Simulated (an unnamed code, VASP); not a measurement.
**One calculation of AlCo, two programs**

```
Al Co
1.0
     2.85599    0.00000    0.00000
     0.00000    2.85599    0.00000
     0.00000    0.00000    2.85599
Al Co
1 1
Direct
  0.50000 0.50000 0.50000
  0.00000 0.00000 0.00000
```

Alike in both runs: functional PBE; k mesh 6 × 6 × 6; occupations gaussian, width 0.1 eV; collinear spin.

The unnamed code relaxed the structure, and its values are those at the end. VASP's run is a single point on that final structure, the one shown.

|  | VASP | unnamed code |
| --- | --- | --- |
| version | VASP 6.6.1 | unnamed code |
| potentials or method | VASP PAW PBE potentials, release 64 (Al, Co_sv), cutoff 600 eV | scalar-relativistic, plane waves, PAW |
| valence electrons in the cell | 20 | 20 |

|  | VASP | unnamed code | unnamed code less VASP |
| --- | --- | --- | --- |
| gap on the k mesh at the Fermi level (eV) | none | none | - |
| pressure (GPa) | -2.1 | 0.0 | +2.07 |
| net moment per atom (μB) | 0.00 | 0.12 | +0.122 |
| size of the moment on the site where the two differ most (μB) | 0.00 | 0.30 | +0.296 |

The net moments are unlike, so the other rows may belong to different states. Site moments also hang on the region over which each program counts them. A gap of «none» marks a metal or a gap that the smearing closes.

The k mesh is coarse, so the values compare programs but aren't converged.
